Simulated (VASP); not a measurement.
Zr3SiW:

```
CELL_PARAMETERS angstrom
4.22347 0.00000 0.00000
0.00000 4.22347 0.00000
0.00000 0.00000 4.22347
ATOMIC_POSITIONS crystal
Zr 0.00000 0.50000 0.50000
Zr 0.50000 0.50000 0.00000
Zr 0.50000 0.00000 0.50000
Si 0.00000 0.00000 0.00000
W 0.50000 0.50000 0.50000
```

The cell was generated, and may not be a known phase.

| Item | Value |
| --- | --- |
| Program | VASP 6.6.1 |
| Task | relaxation of cell and atoms |
| Functional | PBE |
| Potentials or basis | VASP PAW PBE potentials, release 64 (Zr_sv, Si, W_sv) |
| Cutoff | 500 eV |
| k mesh | 4 × 4 × 4 |
| Occupations | gaussian, width 0.1 eV |
| Spin | no spin polarisation |

At the start: pressure 127.3 GPa; volume 15.07 Å³/atom.

**Question.** Where does the relaxation end?

**Answer.** Over 6 steps the energy falls by 2419.9 meV/atom and the volume is 25.06 Å³/atom (+66.3 %); space group Pm-3m (No. 221, to 0.1 Å) before and after.

Step by step:
```
step  energy change (eV)  largest force (eV/Å)  pressure (GPa)  volume (Å³)
   1              0.0000                0.0000          127.31        75.34
   2              2.2046                0.0000          -16.35       295.79
   3            -11.6471                0.0000           -7.67       141.72
   4            -11.9647                0.0000           -4.77       133.65
   5            -12.0932                0.0000            1.21       123.41
   6            -12.0996                0.0000           -0.11       125.31
```

Final structure:
```yaml
crystal:
  lattice:
    - [5.00420, 0.00000, 0.00000]
    - [0.00000, 5.00420, 0.00000]
    - [0.00000, 0.00000, 5.00420]
  atoms:
    - { symbol: Zr, position: [0.00000, 0.50000, 0.50000] }
    - { symbol: Zr, position: [0.50000, 0.50000, 0.00000] }
    - { symbol: Zr, position: [0.50000, 0.00000, 0.50000] }
    - { symbol: Si, position: [0.00000, 0.00000, 0.00000] }
    - { symbol: W, position: [0.50000, 0.50000, 0.50000] }
```

Caveat: the k points lie up to 0.31 Å⁻¹ apart in the final cell, too coarse for converged energies and pressures of a metal; the volume moved by over 15 % at a fixed basis, so the end points are rough.

Time and hardware: the PBE cell relaxation behind this (5 atoms in its input) needed 7.1 min on 4 MPI ranks of AMD EPYC 7R43 (Zen 3). Launch command: `mpirun -np 4 vasp_std > vasp.out`. The host was shared, so the time is rough.
